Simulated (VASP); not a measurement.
Write the native input for VASP 6.6.1 that does the following.

```
Task                   : single point
Functional             : PBE
Potentials or basis    : VASP PAW PBE potentials, release 64 (Si, S, H)
Cutoff                 : 400 eV
k mesh                 : 9 × 9 × 1
Occupations            : gaussian, width 0.03 eV
Spin                   : no spin polarisation
Dipole correction      : yes
Further INCAR settings : ALGO = Normal; EDIFF = 1e-06; NBANDS = 30; NELMDL = -8
```

The structure of Si3HS lies in POSCAR:

```
Si3HS
1.0
    3.8676348181      0.0000000000      0.0000000000
   -1.9338173588      3.3494700461      0.0000000000
    0.0000000000      0.0000000000     25.8053317262
Si S H
6 2 2
Direct
    0.0102401993      0.0051975820      0.3627037968
    0.6762541817      0.3381813219      0.3929486781
    0.6667156190      0.3333634389      0.4846896922
    0.3332800780      0.6666343226      0.5153102292
    0.3237460851      0.6618184811      0.6070513357
   -0.0102397027     -0.0051976506      0.6372962186
   -0.0596875353     -0.0302447853      0.7211431021
    0.0596892059      0.0302460074      0.2788568949
    0.3409487707      0.1698076899      0.7299553380
   -0.3409469018     -0.1698064079      0.2700447143
```

The input as run:

INCAR

```
SYSTEM = Si3HS
PREC = Accurate ; ENCUT = 400
EDIFF = 1E-6 ; ISMEAR = 0
SIGMA = 0.03 ; LREAL = .False.
LASPH = .True. ; NELM = 120
ALGO = Normal ; ISIF = 2
LWAVE = .False. ; LCHARG = .False.
LDIPOL = .True. ; IDIPOL = 3
DIPOL = 0.5 0.5 0.500 ; GGA = PE
NBANDS = 30 ; GGA_COMPAT = .False.
NELMDL = -8
```

KPOINTS

```
Automatic mesh
0
Gamma
  9 9 1
  0 0 0
```

Potentials or basis: VASP PAW PBE potentials, release 64 (Si, S, H).

Launch:

```bash
$ cat potpaw_PBE.64/Si/POTCAR potpaw_PBE.64/S/POTCAR potpaw_PBE.64/H/POTCAR > POTCAR
$ mpirun -np 1 vasp_std > vasp.out
```

Results of the run:

The largest force is 0.044 eV/Å and the band gap on the k mesh is 0.75 eV (least direct gap 1.28 eV).

It took 16 min on 1 thread of Oxide Virtual Turin-like Processor (shared host), peak memory 0.46 GiB.
